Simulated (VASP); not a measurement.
# GeSb4Te7 (P-3m1) in VASP: relaxation of cell and atoms with PBE

Aim: the relaxation of cell and atoms of GeSb4Te7 with PBE.

All numbers are computed with VASP 6.6.1; they aren't measurements. Logs are shortened: lines on timing, memory, paths and dates and some standing lists are left out, and cuts for length are marked.

### 1 The cell of the first run

Symmetry: P-3m1, No. 164, trigonal system. Conventional cell: a = 4.289 Å, b = 4.289 Å, c = 24.638 Å, α = 90.00°, β = 90.00°, γ = 120.00°. Ge (site symmetry -3m) has 6 Te at 3.00 Å within 3.9 Å. Within 4.0 Å of Sb (site symmetry 3m) lie 6 Te at 3.01 to 3.18 Å. Sb (site symmetry 3m) has 6 Te at 3.00 to 3.19 Å within 4.0 Å. Within 4.1 Å of Te (site symmetry 3m) lie 3 Sb at 3.01 Å and 3 Te at 4.06 Å. Te (site symmetry 3m) has 3 Sb at 3.00 Å and 3 Te at 4.06 Å within 4.1 Å. Te (site symmetry 3m) has 3 Ge at 3.00 Å and 3 Sb at 3.19 Å within 3.9 Å. Te (site symmetry -3m) has 6 Sb at 3.18 Å and 12 Te at 4.29 to 4.45 Å within 4.5 Å.

### 2 Relaxation of cell and atoms, PBE

File INCAR:

```
  PREC = Accurate
  ENCUT = 500
  EDIFF = 1E-7
  ISMEAR = 0
  SIGMA = 0.03
  LREAL = F
  LASPH = T
  NELM = 120
  ALGO = Normal
  ISIF = 3
  LWAVE = F
  LCHARG = F
  GGA = PE
  IBRION = 2
  NSW = 80
  EDIFFG = -0.003
  GGA_COMPAT = F
  NELMIN = 4
  KPAR = 4
```

File KPOINTS:

```
Automatic mesh
0
Gamma
  10 10 2
```

File POSCAR:

```
GeSb4Te7
1.0
    4.2893002584      0.0000000000      0.0000000000
   -2.1446501292      3.7146429882      0.0000000000
    0.0000000000      0.0000000000     24.6377784500
Ge Sb Te
1 4 7
Direct
    0.0000000000      0.0000000000      0.5000000000
    0.6666666700      0.3333333300      0.9188986200
    0.3333333300      0.6666666700      0.3497515000
    0.3333333300      0.6666666700      0.0811013800
    0.6666666700      0.3333333300      0.6502485000
    0.3333333300      0.6666666700      0.8497318700
    0.6666666700      0.3333333300      0.1502681300
    0.0000000000      0.0000000000      0.7189782900
    0.6666666700      0.3333333300      0.4313943000
    0.3333333300      0.6666666700      0.5686057000
    0.0000000000      0.0000000000      0.0000000000
    0.0000000000      0.0000000000      0.2810217100
```

Potentials or basis: VASP PAW PBE potentials, release 64 (Ge_d, Sb, Te).

The run is started by

```bash
> cat potpaw_PBE.64/Ge_d/POTCAR potpaw_PBE.64/Sb/POTCAR potpaw_PBE.64/Te/POTCAR > POTCAR
> mpirun -np 4 vasp_std > vasp.out
```

OUTCAR:

```text
PREC = Accurate
   ENCUT = 500
   EDIFF = 1E-7
   ISMEAR = 0
   LREAL = F
   LASPH = T
   NELM = 120
   ISIF = 3
   GGA = PE
   IBRION = 2
   NSW = 80
   EDIFFG = -0.003
   NELMIN = 4

 ion  position               nearest neighbor table
   1  0.000  0.000  0.500-   9 3.00  10 3.00  10 3.00   9 3.00   9 3.00  10 3.00
   2  0.667  0.333  0.919-   6 3.01   6 3.01   6 3.01  11 3.18  11 3.18  11 3.18
   3  0.333  0.667  0.350-  12 3.00  12 3.00  12 3.00   9 3.19   9 3.19   9 3.19
   4  0.333  0.667  0.081-   7 3.01   7 3.01   7 3.01  11 3.18  11 3.18  11 3.18
   5  0.667  0.333  0.650-   8 3.00   8 3.00   8 3.00  10 3.19  10 3.19  10 3.19
   6  0.333  0.667  0.850-   2 3.01   2 3.01   2 3.01
   7  0.667  0.333  0.150-   4 3.01   4 3.01   4 3.01
   8  0.000  0.000  0.719-   5 3.00   5 3.00   5 3.00
   9  0.667  0.333  0.431-   1 3.00   1 3.00   1 3.00   3 3.19   3 3.19   3 3.19
  10  0.333  0.667  0.569-   1 3.00   1 3.00   1 3.00   5 3.19   5 3.19   5 3.19
  11  0.000  0.000  0.000-   2 3.18   4 3.18   4 3.18   2 3.18   2 3.18   4 3.18
  12  0.000  0.000  0.281-   3 3.00   3 3.00   3 3.00

  LATTYP: Found a hexagonal cell.
 ALAT       =     4.2893002584
 C/A-ratio  =     5.7440088046

  Lattice vectors:

 A1 = (   4.2893002584,   0.0000000000,   0.0000000000)
 A2 = (  -2.1446501292,   3.7146429882,   0.0000000000)
 A3 = (   0.0000000000,   0.0000000000,  24.6377784500)

Analysis of symmetry for initial positions (statically):
=====================================================================
 Subroutine PRICEL returns:
 Original cell was already a primitive cell.

 Routine SETGRP: Setting up the symmetry group for a
 hexagonal supercell.

 Subroutine GETGRP returns: Found 12 space group operations
 (whereof 12 operations were pure point group operations)
 out of a pool of 24 trial point group operations.

The static configuration has the point symmetry D_3d.

Analysis of symmetry for dynamics (positions and initial velocities):
=====================================================================
 Subroutine PRICEL returns:
 Original cell was already a primitive cell.

 Routine SETGRP: Setting up the symmetry group for a
 hexagonal supercell.

 Subroutine GETGRP returns: Found 12 space group operations
 (whereof 12 operations were pure point group operations)
 out of a pool of 24 trial point group operations.

The dynamic configuration has the point symmetry D_3d.

 Subroutine INISYM returns: Found 12 space group operations
 (whereof 12 operations are pure point group operations),
 and found     1 'primitive' translations

[... 135 lines left out ...]
  volume/ion in A,a.u.               =      32.71       220.76
  Fermi-wavevector in a.u.,A,eV,Ry     =   0.947060  1.789685 12.203383  0.896923
  Thomas-Fermi vector in A             =   2.075118
   LORBIT       =      0    0 simple, 1 ext, 2 COOP (PROOUT), +10 PAW based schemes
   GGA     = PE    functional components
   LHFCALC =     F    Hartree Fock is set to
   AEXX    =    0.0000 exact exchange contribution
   IVDW    =     0    specifies the selected vdW correction
   LEPSILON=     F    determine dielectric tensor
   LRPA    =     F    only Hartree local field effects (RPA)
 conjugate gradient relaxation of ions
 non-spin polarized calculation
 Gauss-broadening in eV      SIGMA  =   0.03
  energy-cutoff  :      500.00
  volume of cell :      392.56
 maximum number of plane-waves:     10008
 NGX is ok and might be reduce to    32

--------------------------------------- Ionic step        1  -------------------------------------------

 number of electron      76.0000011 magnetization

 Free energy of the ion-electron system (eV)
  ---------------------------------------------------
  ext. energy  EPLUGINS =         0.00000000
  ---------------------------------------------------
  free energy    TOTEN  =       -44.52153890 eV

  energy without entropy =      -44.52153890  energy(sigma->0) =      -44.52153890

------------------------ aborting loop because EDIFF is reached ----------------------------------------

  FORCE on cell =-STRESS in cart. coord.  units (eV):
  Direction    XX          YY          ZZ          XY          YZ          ZX
  --------------------------------------------------------------------------------------
  -------------------------------------------------------------------------------------
  Total        2.0077657      2.0077657      1.6674463     -0.0000000      0.0000000      0.0000000
  in kB        8.1944262      8.1944262      6.8054580     -0.0000000      0.0000000      0.0000000
  external PRESSURE =       7.7314368 kB  Pullay stress =       0.0000000 kB
[... 119 lines left out ...]
  FREE ENERGIE OF THE ION-ELECTRON SYSTEM (eV)
  ---------------------------------------------------
  free  energy   TOTEN  =       -44.5369528227 eV

  energy  without entropy=      -44.5369528227  energy(sigma->0) =      -44.53695282

[... ionic steps 4 to 46 ...]

--------------------------------------- Ionic step       47  -------------------------------------------

 number of electron      75.9999997 magnetization

------------------------ aborting loop because EDIFF is reached ----------------------------------------
[... 87 lines left out ...]
--------------------------------------- Ionic step       49  -------------------------------------------

 number of electron      75.9999997 magnetization

 Free energy of the ion-electron system (eV)
  ---------------------------------------------------
  ext. energy  EPLUGINS =         0.00000000
  ---------------------------------------------------
  free energy    TOTEN  =       -44.53864899 eV

  energy without entropy =      -44.53864899  energy(sigma->0) =      -44.53864899

 E-fermi :   5.9018     XC(G=0):  -9.0934

 val. band max:        5.7297212508   @ k =   0.0000   0.0000   0.5000
 cond. band min:       6.0733902460   @ k =   0.0000   0.0000   0.5000
 fundamental gap:      0.3436689952
 Fermi energy:         5.9017675482

 k-point     1 :       0.0000    0.0000    0.0000
  band No.  band energies     occupation
      1     -19.0371      2.00000
      2     -19.0371      2.00000
      3     -19.0340      2.00000
      4     -19.0314      2.00000
      5     -19.0314      2.00000
      6      -7.1116      2.00000
[... 1141 lines left out ...]
     44       7.6374      0.00000
     45       7.7839      0.00000

 [... further k-points ...]
[... 5 lines left out ...]
  --------------------------------------------------------------------------------------
  -------------------------------------------------------------------------------------
  Total       -0.0134673     -0.0134673     -0.0169503      0.0000000     -0.0000000     -0.0000000
  in kB       -0.0544525     -0.0544525     -0.0685352      0.0000000     -0.0000000     -0.0000000
  external PRESSURE =      -0.0591467 kB  Pullay stress =       0.0000000 kB
[... 27 lines left out ...]
  FREE ENERGIE OF THE ION-ELECTRON SYSTEM (eV)
  ---------------------------------------------------
  free  energy   TOTEN  =       -44.5386489938 eV

  energy  without entropy=      -44.5386489938  energy(sigma->0) =      -44.53864899

 reached required accuracy - stopping structural energy minimisation
```

OSZICAR:

```text
N       E                     dE             d eps       ncg     rms          rms(c)
DAV:   1     0.565524617506E+03    0.56552E+03   -0.26914E+04  2654   0.163E+03
DAV:   2     0.438566298185E+02   -0.52167E+03   -0.50774E+03  2826   0.332E+02
DAV:   3    -0.386819144140E+02   -0.82539E+02   -0.79232E+02  2965   0.128E+02
DAV:   4    -0.445599290636E+02   -0.58780E+01   -0.57355E+01  3003   0.361E+01
[... 447 lines left out ...]
DAV:   3    -0.445386508803E+02    0.18446E-05   -0.31323E-06  3189   0.101E-02    0.627E-03
DAV:   4    -0.445386497794E+02    0.11009E-05   -0.12276E-06  3225   0.548E-03    0.283E-03
DAV:   5    -0.445386491851E+02    0.59431E-06   -0.75915E-07  3070   0.446E-03    0.142E-03
DAV:   6    -0.445386490584E+02    0.12668E-06   -0.19708E-07  1660   0.230E-03    0.118E-03
DAV:   7    -0.445386489938E+02    0.64600E-07   -0.66981E-08  1290   0.119E-03
  49 F= -.44538649E+02 E0= -.44538649E+02  d E =-.449242E-06
```

Wall time 70 min (4 MPI ranks of Intel Xeon Platinum 8259CL at 2.50GHz (Skylake/Cascade Lake), shared host); peak memory 0.77 GiB.

Results:

```yaml
Free_energy: -44.5386 eV
Relaxed_volume: 33.02 Å³/atom
Relaxed_cell: a = 4.320 Å, b = 4.320 Å, c = 24.518 Å, α = 90.00°, β = 90.00°, γ = 120.00°
Space_group_after_relaxing_to_0.1_Å: P-3m1 (No. 164)
Energy_gained_by_relaxing: 1.4 meV/atom
Ionic_steps: 49
Pressure_after_relaxing: 0.0 GPa
Band_gap_on_the_k_mesh: 0.34 eV
```

The path:
| step | energy change (eV) | largest force (eV/Å) | pressure (GPa) | volume (Å³) |
| --- | --- | --- | --- | --- |
| 1 | 0.0000 | 0.1496 | 0.77 | 392.56 |
| 3 | -0.0154 | 0.0211 | 0.00 | 398.38 |
| 5 | -0.0158 | 0.0136 | -0.02 | 398.58 |
| 7 | -0.0160 | 0.0145 | -0.02 | 398.71 |
| 9 | -0.0161 | 0.0177 | 0.02 | 398.36 |
| 11 | -0.0161 | 0.0170 | 0.02 | 398.19 |
| 13 | -0.0161 | 0.0342 | 0.00 | 398.05 |
| 15 | -0.0162 | 0.0156 | 0.00 | 398.18 |
| 17 | -0.0163 | 0.0126 | -0.04 | 398.47 |
| 19 | -0.0164 | 0.0098 | -0.01 | 398.26 |
| 21 | -0.0164 | 0.0163 | 0.00 | 398.13 |
| 23 | -0.0165 | 0.0124 | 0.01 | 397.92 |
| 25 | -0.0166 | 0.0238 | 0.05 | 397.00 |
| 27 | -0.0167 | 0.0112 | 0.01 | 397.50 |
| 29 | -0.0167 | 0.0163 | -0.02 | 397.61 |
| 31 | -0.0168 | 0.0072 | -0.01 | 397.37 |
| 33 | -0.0169 | 0.0144 | -0.01 | 397.21 |
| 35 | -0.0169 | 0.0147 | 0.01 | 396.93 |
| 37 | -0.0170 | 0.0156 | 0.04 | 396.48 |
| 39 | -0.0170 | 0.0126 | 0.02 | 396.58 |
| 41 | -0.0170 | 0.0120 | 0.00 | 396.50 |
| 43 | -0.0171 | 0.0062 | -0.01 | 396.43 |
| 45 | -0.0171 | 0.0053 | 0.00 | 396.22 |
| 47 | -0.0171 | 0.0045 | 0.00 | 396.22 |
| 49 | -0.0171 | 0.0015 | -0.01 | 396.25 |

Final structure:
```
Ge Sb Te
1.0
     4.31994    0.00000    0.00000
    -2.15997    3.74118    0.00000
     0.00000    0.00000   24.51817
Ge Sb Te
1 4 7
Direct
  0.00000 0.00000 0.50000
  0.66667 0.33333 0.91866
  0.33333 0.66667 0.34857
  0.33333 0.66667 0.08134
  0.66667 0.33333 0.65143
  0.33333 0.66667 0.84885
  0.66667 0.33333 0.15115
  0.00000 0.00000 0.72095
  0.66667 0.33333 0.43082
  0.33333 0.66667 0.56918
  0.00000 0.00000 0.00000
  0.00000 0.00000 0.27905
```

Caveat: spin-orbit coupling is left out, which moves the levels of the heavy elements; this functional lacks dispersion, which binds layers or chains, so the pressure and a relaxed spacing across them are unreliable. A k mesh can miss the band edges.
